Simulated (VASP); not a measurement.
Li2O, 3 atoms in the cell. The structure is cubic, space group Fm-3m (No. 225). The conventional cell has a = 4.715 Å, b = 4.715 Å, c = 4.715 Å, α = 90.00°, β = 90.00°, γ = 90.00°. O (site symmetry m-3m) has 8 Li at 2.04 Å within 2.7 Å. Li (site symmetry -43m) has 4 O at 2.04 Å and 6 Li at 2.36 Å within 2.7 Å. 

| Quantity | Value |
| --- | --- |
| Program | VASP 6.6.1 |
| Task | single point |
| Functional | PBEsol |
| Potentials or basis | VASP PAW PBE potentials, release 64 (O, Li_sv) |
| Cutoff | 750 eV |
| k mesh | 10 × 10 × 10 |
| Occupations | fermi-dirac, width 0.05 eV |
| Spin | no spin polarisation |
| Dipole correction | no |
| Further INCAR settings | ALGO = Normal; EDIFF = 1e-06; NBANDS = 13 |

Potentials or basis: VASP PAW PBE potentials, release 64 (O, Li_sv).

Command:

```console
$ cat potpaw_PBE.64/O/POTCAR potpaw_PBE.64/Li_sv/POTCAR > POTCAR
$ mpirun -np 1 vasp_std > vasp.out
```

Hardware: 1 thread of Intel(R) Xeon(R) Platinum 8488C (Sapphire Rapids), on a shared host.

Q: Estimate the wall time of this run.

A: Run time: 22 s on 1 thread of Intel(R) Xeon(R) Platinum 8488C (Sapphire Rapids) (shared host), peak memory 0.17 GiB. Counts: scf iterations 12, k points 47.
